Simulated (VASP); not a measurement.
Here is a VASP 6.6.1 calculation.

Contents of INCAR:

```
SYSTEM = InAs
PREC = Accurate
ENCUT = 600
EDIFF = 1E-8
ISMEAR = -1
SIGMA = 0.08
LREAL = .False.
LASPH = .True.
NELM = 80
ALGO = Normal
ISIF = 3
LWAVE = .False.
LCHARG = .False.
IBRION = 6
NFREE = 2
POTIM = 0.015
NSW = 1
```

The input KPOINTS:

```
regular mesh
0
Gamma
  14 14 14
  0 0 0
```

File POSCAR:

```
InAs
1.0
    0.0000000000      2.9554649846      2.9554649846
    2.9554649846      0.0000000000      2.9554649846
    2.9554649846      2.9554649846      0.0000000000
In As
1 1
Direct
    0.0000000000      0.0000000000      0.0000000000
    0.7500000000      0.7500000000      0.7500000000
```

Potentials or basis: VASP PAW LDA potentials, release 64 (In_d, As).

Run with:

```bash
$ cat potpaw_LDA.64/In_d/POTCAR potpaw_LDA.64/As/POTCAR > POTCAR
$ mpirun -np 1 vasp_std > vasp.out
```

Question: What does it give for the elastic constants C11, C12, C44?

Answer: 103, 68, 39 GPa.

Question: Predict the Voigt bulk modulus.

Answer: 80 GPa.

Question: Predict the highest phonon frequency at Γ, LO-TO splitting left out.

Answer: 233 cm⁻¹.

Clamped-ion elastic tensor (GPa):
```
103  68  68   0   0   0
 68 103  68   0   0   0
 68  68 103   0   0   0
  0   0   0  77   0   0
  0   0   0   0  77   0
  0   0   0   0   0  77
```

On the elastic constants: the cell is under a pressure of 4.2 GPa, the mean of the first three numbers on the first "in kB" line of OUTCAR. VASP's IBRION = 6 tables leave the pressure out of the nine constants of the upper-left block (C11, C12, …, C33). This is a convention, and it matters only for a stressed cell: the moduli and the test of stability need the slopes of stress against strain, which include it. So 4.2 GPa was added to those nine, and the others, such as C44, are unchanged. That makes C11 103 GPa in place of 98, and the Voigt bulk modulus 80 GPa in place of 75.

Caveat: the cell is under stress, which shifts elastic constants.

The LDA elastic-constant run behind this (2 atoms in its input) took 76 min of wall time on one MPI rank of virtual AMD Turin. The host was shared with other jobs.
